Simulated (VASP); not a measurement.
A run of VASP 6.6.1:

Contents of POSCAR:

```
C
1.0
    2.4562275060      0.0000000000      0.0000000000
   -1.2281137530      2.1271554177      0.0000000000
    0.0000000000      0.0000000000     24.1339601687
C
4
Direct
    0.6666666667      0.3333333333      0.5704754400
    0.3333333333      0.6666666667      0.4295245600
    0.0000000000      0.0000000000      0.4295312300
    0.0000000000      0.0000000000      0.5704687700
```

INCAR.step1

```
SYSTEM = C
PREC = Accurate ; ENCUT = 520
EDIFF = 1E-5 ; ISMEAR = -1
SIGMA = 0.05 ; LREAL = .FALSE.
LASPH = .TRUE. ; NELM = 60
ALGO = Normal ; ISIF = 2
LWAVE = .TRUE. ; LCHARG = .FALSE.
NBANDS = 16 ; GGA = PE
```

File INCAR.step2:

```
SYSTEM = C
PREC = Accurate ; ENCUT = 520
EDIFF = 1E-6 ; ISMEAR = -1
SIGMA = 0.05 ; LREAL = .FALSE.
LASPH = .TRUE. ; NELM = 60
ALGO = Normal ; ISIF = 2
LWAVE = .FALSE. ; LCHARG = .FALSE.
GGA = PE ; LHFCALC = .TRUE.
AEXX = 0.25 ; HFSCREEN = 0.3
PRECFOCK = Normal ; NBANDS = 16
ISTART = 1
```

File KPOINTS:

```
regular mesh
0
G
  6 6 1
  0 0 0
```

Potentials or basis: VASP PAW PBE potentials, release 64 (C).

The run is started by

```bash
$ cat potpaw_PBE.64/C/POTCAR > POTCAR
$ cp INCAR.step1 INCAR
$ mpirun -np 1 vasp_std > vasp.out
$ cp INCAR.step2 INCAR
$ mpirun -np 1 vasp_std > vasp.out
```

Hardware: 1 thread of Intel(R) Xeon(R) Platinum 8375C CPU @ 2.90GHz (Ice Lake), with other jobs on the host.

Task: How long does it take, and how much memory?

Result: It took 14 min on 1 thread of Intel(R) Xeon(R) Platinum 8375C CPU @ 2.90GHz (Ice Lake), with other jobs on the host, peak memory 0.32 GiB. Counts: k points 7.
